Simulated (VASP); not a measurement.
Pb:

```
Pb
1.0
     2.92614    0.00000    0.00000
    -1.46307    2.53412    0.00000
     0.00000    0.00000    5.52422
Pb
2
Direct
  0.33333 0.66667 0.25000
  0.66667 0.33333 0.75000
```

This isn't the form of Pb at room conditions, which is fcc.

```yaml
Program: VASP 6.6.1
Task: relaxation of cell and atoms
Functional: PBEsol
Potentials_or_basis: VASP PAW PBE potentials, release 64 (Pb_d)
Cutoff: 500 eV
k_mesh: 6 × 6 × 4
Occupations: gaussian, width 0.1 eV
Spin: no spin polarisation
```

At the start: pressure 47.9 GPa; volume 20.48 Å³/atom.

How do energy, volume and symmetry change on relaxing?

Over 8 steps the energy falls by 1006.2 meV/atom and the volume is 30.60 Å³/atom (+49.4 %); space group P6_3/mmc (No. 194, to 0.1 Å) before and after.

Step by step:
```csv
step,energy change (eV),largest force (eV/Å),pressure (GPa),volume (Å³)
1,0.0000,0.0000,47.87,40.96
2,-1.0000,0.0000,-7.55,88.78
3,-1.9895,0.0000,0.10,60.78
4,-1.9892,0.0000,0.45,60.34
5,-1.9997,0.0000,0.25,60.61
6,-2.0091,0.0000,0.10,60.90
7,-2.0097,0.0000,0.01,61.45
8,-2.0125,0.0000,0.04,61.19
```

Final structure:
```yaml
crystal:
  lattice:
    - [3.33949, 0.00000, 0.00000]
    - [-1.66974, 2.89208, 0.00000]
    - [0.00000, 0.00000, 6.33586]
  atoms:
    - { symbol: Pb, position: [0.33333, 0.66667, 0.25000] }
    - { symbol: Pb, position: [0.66667, 0.33333, 0.75000] }
```

Caveat: the k points lie up to 0.36 Å⁻¹ apart in the final cell, too coarse for converged energies and pressures of a metal; the volume moved by over 15 % at a fixed basis, so the end points are rough; the PAW data sets were made with another functional, which shifts forces and pressure a little.

The PBEsol cell relaxation behind this (2 atoms in its input) took 78 s of wall time on one MPI rank of Intel Xeon (Emerald Rapids). Command: `mpirun -np 1 vasp_std > vasp.out`. The host was shared, so the time is rough.
